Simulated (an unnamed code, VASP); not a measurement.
# Two plane-wave programs on W

INCAR

```
  ALGO = Fast
  EDIFF = 1E-7
  ENCUT = 520
  GGA = CA
  ISIF = 2
  ISMEAR = 0
  LASPH = T
  LCHARG = F
  LREAL = F
  LWAVE = F
  NBANDS = 13
  NELM = 60
  PREC = Accurate
  SIGMA = 0.15
```

The input KPOINTS:

```
k-points
0
Gamma
  20 20 20
```

The input POSCAR:

```
W
1.0
   -1.5158610338      1.5523972520      1.5523972520
    1.5523972520     -1.5158610338      1.5523972520
    1.5523972520      1.5523972520     -1.5158610338
W
1
Direct
    0.0000000000      0.0000000000      0.0000000000
```

Input for the unnamed code:

```yaml
crystal:
  lattice:
    - [-1.5158610338, 1.552397252, 1.552397252]
    - [1.552397252, -1.5158610338, 1.552397252]
    - [1.552397252, 1.552397252, -1.5158610338]
  atoms:
    - { symbol: W, position: [0.0, 0.0, 0.0] }
basis:
  ecutwfc: 420
kpoints:
  mp_grid: { grid: [20, 20, 20] }
hamiltonian:
  xc: lda
  pseudopotentials: { kind: paw, paw: { folder: soft_1 } }
scf:
  occupations: { method: gaussian, width: 0.15 }
output:
  forces: true
  stress: true
  eigenvalues: true
  write_density: true
  write_potential: true
  elf: true
  volumetric_format: npy
```

Change from the starting cell: equal engineering shear yz, xz and xy +0.0233, equal normal strain along x, y and z -0.0100.

Alike in both runs: task single point; functional LDA; k mesh 20 × 20 × 20; occupations gaussian, width 0.15 eV; no spin polarisation.

|  | VASP | unnamed code |
| --- | --- | --- |
| version | VASP 6.6.1 | unnamed code |
| potentials or method | VASP PAW LDA potentials, release 64 (W_sv) | scalar-relativistic, plane waves, PAW |
| plane-wave cutoff (eV) | 520 | 420 |
| valence electrons in the cell | 14 | 14 |

```tsv
	VASP	unnamed code	unnamed code less VASP
gap on the k mesh at the Fermi level (eV)	none	none	-
pressure (GPa)	13.2	11.0	-2.13
traceless stress, the component that is largest in VASP (GPa)	-3.86	-3.79	+0.069
```

The unnamed code warns that its potentials were made for another functional, while VASP's fit it. LDA's correlation is that of Perdew and Zunger in VASP and of Perdew and Wang (1992) in the unnamed code. A gap of «none» marks a metal or a gap that the smearing closes.

Spin-orbit coupling is off throughout.

Run times:

- unnamed code: 11 s of wall time on 1 thread of an Arm Neoverse V1, started by `dft run input.yaml --threads 1 --pin off --max-ram 2048MiB --backend cpu --events-out ev --progress --plain --runs-dir out`.

Each time is that of a single run on a host shared with other jobs, which can slow it. A time includes anything else that the run computed. The unnamed code was a development build.
